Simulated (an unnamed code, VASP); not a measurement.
**One calculation of BaTiO3, two programs**

Contents of POSCAR:

```
BaTiO3
1.0
    2.8400536680     -1.6397057497     -2.3314328258
    0.0000000000      3.2794114995     -2.3314328258
    8.3076486819      4.7964232028      6.8217160800
Ba Ti O
3 3 9
Direct
    0.9974670086      0.9974670086      0.9422461056
    0.9972840867      0.9972840867      0.2585884251
    0.9973755476      0.9973755476      0.6004172654
    0.4837768403      0.4837768403      0.0922759603
    0.4838683013      0.4838683013      0.4341048005
    0.4839597622      0.4839597622      0.7759336407
    0.5102686137      0.0198625238      0.0832194798
    0.5103600747      0.0199539848      0.4250483200
    0.5104515356      0.0200454457      0.7668771602
    0.0198625238      0.5102686137      0.0832194798
    0.0199539848      0.5103600747      0.4250483200
    0.0200454457      0.5104515356      0.7668771602
    0.5103134667      0.5103134667      0.2508544247
    0.5104049277      0.5104049277      0.5926832650
    0.5104963886      0.5104963886      0.9345121052
```

Contents of INCAR.step1:

```
SYSTEM = BaTiO3
  PREC = Accurate
  ENCUT = 520
  ISMEAR = 0
  SIGMA = 0.05
  LREAL = Auto
  LASPH = .TRUE.
  NELM = 80
  NBANDS = 73
  GGA = PE
  ALGO = Normal
  EDIFF = 1E-4
  LWAVE = .TRUE.
  LCHARG = .FALSE.
```

File INCAR.step2:

```
SYSTEM = BaTiO3
  PREC = Accurate
  ENCUT = 520
  EDIFF = 1E-6
  ISMEAR = 0
  SIGMA = 0.05
  LREAL = Auto
  LASPH = .TRUE.
  NELM = 80
  ALGO = Normal
  ISIF = 2
  LWAVE = .FALSE.
  LCHARG = .FALSE.
  METAGGA = R2SCAN
  LMIXTAU = .TRUE.
  NBANDS = 73
  ISTART = 1
```

KPOINTS

```
Automatic mesh
0
G
  6 6 2
  0 0 0
```

Input for the unnamed code:

```yaml
crystal:
  lattice:
    - [2.840053668, -1.6397057497, -2.3314328258]
    - [0.0, 3.2794114995, -2.3314328258]
    - [8.3076486819, 4.7964232028, 6.82171608]
  atoms:
    - { symbol: Ba, position: [0.9974670086, 0.9974670086, 0.9422461056] }
    - { symbol: Ba, position: [0.9972840867, 0.9972840867, 0.2585884251] }
    - { symbol: Ba, position: [0.9973755476, 0.9973755476, 0.6004172654] }
    - { symbol: Ti, position: [0.4837768403, 0.4837768403, 0.0922759603] }
    - { symbol: Ti, position: [0.4838683013, 0.4838683013, 0.4341048005] }
    - { symbol: Ti, position: [0.4839597622, 0.4839597622, 0.7759336407] }
    - { symbol: O, position: [0.5102686137, 0.0198625238, 0.0832194798] }
    - { symbol: O, position: [0.5103600747, 0.0199539848, 0.42504832] }
    - { symbol: O, position: [0.5104515356, 0.0200454457, 0.7668771602] }
    - { symbol: O, position: [0.0198625238, 0.5102686137, 0.0832194798] }
    - { symbol: O, position: [0.0199539848, 0.5103600747, 0.42504832] }
    - { symbol: O, position: [0.0200454457, 0.5104515356, 0.7668771602] }
    - { symbol: O, position: [0.5103134667, 0.5103134667, 0.2508544247] }
    - { symbol: O, position: [0.5104049277, 0.5104049277, 0.592683265] }
    - { symbol: O, position: [0.5104963886, 0.5104963886, 0.9345121052] }
basis:
  ecutwfc: 500
kpoints:
  mp_grid: { grid: [6, 6, 2] }
hamiltonian:
  xc: r2scan
scf:
  occupations: { method: gaussian, width: 0.05 }
output:
  forces: true
  stress: true
  eigenvalues: true
```

Alike in both runs: task single point; functional r2SCAN; k mesh 6 × 6 × 2; occupations gaussian, width 0.05 eV; no spin polarisation.

|  | VASP | unnamed code |
| --- | --- | --- |
| version | VASP 6.6.1 | unnamed code |
| potentials or method | VASP PAW PBE potentials, release 64 (Ba_sv, Ti_sv, O) | scalar-relativistic, plane waves, PAW |
| plane-wave cutoff (eV) | 520 | 500 |
| valence electrons in the cell | 120 | 120 |

```csv
,VASP,unnamed code,unnamed code less VASP
gap on the k mesh at the Fermi level (eV),2.71,2.73,+0.019
least direct gap on the mesh (eV),3.06,3.04,-0.027
pressure (GPa),7.4,5.3,-2.18
"traceless stress, the component that is largest in VASP (GPa)",2.46,2.41,-0.049
rms of the force components (eV/Å),0.579,0.551,-0.0279
```

VASP's potentials were made for PBE, not for r2SCAN. Atom by atom the forces differ by 0.066 eV/Å (rms over components).

Neither program's run includes spin-orbit coupling.

How long it took:

|  | unnamed code | VASP |
| --- | --- | --- |
| wall time | 17 s | not given |
| run on | 2 threads | 1 core |
| processor | Intel Xeon 6975P-C (Granite Rapids) | Intel Xeon 8259CL |
| launch command | `dft run input.yaml --threads 2 --pin off --max-ram 5120MiB --backend cpu --events-out ev --progress --plain --runs-dir out` | `mpirun -np 1 vasp_std > vasp.out` |

Each run was timed once on a host shared with other jobs, which can slow it. A run may also have computed things that aren't shown. The unnamed code was a development build.
